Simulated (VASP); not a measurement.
Eu: electric field gradients with PBE

The system is Eu.

```xyz
1
Lattice="-2.1773 2.1773 2.1773 2.1773 -2.1773 2.1773 2.1773 2.1773 -2.1773" Properties=species:S:1:pos:R:3 pbc="T T T"
Eu    0.0000    0.0000    0.0000
```

```json
{"Program": "VASP 6.6.1", "Task": "electric field gradients", "Functional": "PBE", "Potentials or basis": "VASP PAW PBE potentials, release 64 (Eu)", "Cutoff": "520 eV", "k mesh": "14 × 14 × 14", "Occupations": "fermi-dirac, width 0.05 eV", "Spin": "collinear spin, ferromagnetic start", "Starting moments": "[7.0] μB", "Dipole correction": "no", "Further INCAR settings": "ALGO = Normal; EDIFF = 1e-08; NBANDS = 18"}
```

```yaml
Pressure: 0.0 GPa
Net_moment: 7.25 μB per cell
Site_moments: Eu +6.66 μB
Largest_electric_field_gradient_by_atom: under 0.05 V/Å² on every atom
Valence_electrons_inside_the_program's_atomic_spheres: Eu 14.73
```

Levels at points of the mesh, in eV from the Fermi level:
Spin up:
```
           k point  band 10  band 11  band 12  band 13  band 14  band 15
(0.00, 0.00, 0.00)    -0.37    -0.37    -0.33     1.83     1.83     1.83
(0.50, 0.00, 0.00)    -0.38    -0.37    -0.35     0.41     0.90     3.50
(0.50, 0.50, 0.50)    -0.49    -0.32    -0.32    -0.32     5.15     5.15
```
Spin down:
| k point | band 3 | band 4 | band 5 | band 6 | band 7 | band 8 |
| --- | --- | --- | --- | --- | --- | --- |
| (0.00, 0.00, 0.00) | -17.85 | -17.85 | -3.65 | 2.82 | 2.82 | 2.82 |
| (0.50, 0.00, 0.00) | -18.04 | -17.85 | -0.98 | 1.29 | 1.62 | 3.89 |
| (0.50, 0.50, 0.50) | -18.26 | -18.26 | -0.38 | -0.38 | 3.96 | 3.96 |

It took 2.6 min on 1 thread of Intel(R) Xeon(R) Platinum 8488C (Sapphire Rapids) (shared host), peak memory 0.27 GiB.

Caveat: spin-orbit coupling is left out, which moves the levels of the heavy elements; semilocal functionals describe open f shells poorly, which spoils levels, moments and volumes. The state reached can hang on the start; a lower one may exist.
